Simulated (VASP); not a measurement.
A run of VASP 6.6.1 is set up as follows.

The input INCAR:

```
SYSTEM = Be3Cl
PREC     = Accurate       ! precision mode
ENCUT    = 600            ! plane-wave cutoff, eV
EDIFF    = 1E-6           ! SCF threshold, eV
ISMEAR   = 0              ! smearing method
SIGMA    = 0.2            ! smearing width, eV
LREAL    = .FALSE.        ! projectors in reciprocal space
LASPH    = .TRUE.         ! aspherical terms in the spheres
NELM     = 120            ! most SCF steps
ALGO     = Normal         ! electronic algorithm
ISIF     = 2              ! what is computed and relaxed
LWAVE    = .FALSE.        ! write WAVECAR
LCHARG   = .FALSE.        ! write CHGCAR
GGA      = PE             ! functional
NBANDS   = 23             ! bands
GGA_COMPAT= .FALSE.
```

The input KPOINTS:

```
regular mesh
0
G
  4 4 4
  0 0 0
```

The input POSCAR:

```
Be3Cl
1.0
    2.6958642823      1.5564579677      3.9788045884
   -2.6958642823      1.5564579677      3.9788045884
    0.0000000000     -3.1129159397      3.9788045867
Be Cl
6 2
Direct
    0.7500000000      0.5186000593     -0.0186000593
    0.5186000593     -0.0186000593      0.7500000000
   -0.0186000593      0.7500000000      0.5186000593
    0.2500000000      0.4813999407      1.0186000593
    0.4813999407      1.0186000593      0.2500000000
    1.0186000593      0.2500000000      0.4813999407
    0.0000000000      0.0000000000      0.0000000000
    0.5000000000      0.5000000000      0.5000000000
```

Potentials or basis: VASP PAW PBE potentials, release 64 (Be, Cl).

Run with:

```bash
$ cat potpaw_PBE.64/Be/POTCAR potpaw_PBE.64/Cl/POTCAR > POTCAR
$ mpirun -np 1 vasp_std > vasp.out
```

Problem. What does it give for the largest force?

Solution. 0.018 eV/Å.

Problem. What does it give for the band gap on the k mesh?

Solution. Zero (bands 13 and 14 overlap by 0.75 eV).

Forces in eV/Å, atoms in the order of the input:
```
Be  -0.009  0.016  0.000
Be   0.018  0.000  0.000
Be  -0.009 -0.016  0.000
Be   0.009 -0.016  0.000
Be  -0.018  0.000  0.000
Be   0.009  0.016  0.000
Cl   0.000  0.000  0.000
Cl   0.000  0.000  0.000
```

Caveat: the k points lie up to 0.36 Å⁻¹ apart, too coarse for converged energies and pressures of a metal.

Cost: the PBE single point behind this (8 atoms in its input) took 38 s of wall time on one MPI rank of AMD EPYC (Zen 3). The host was shared with other jobs.
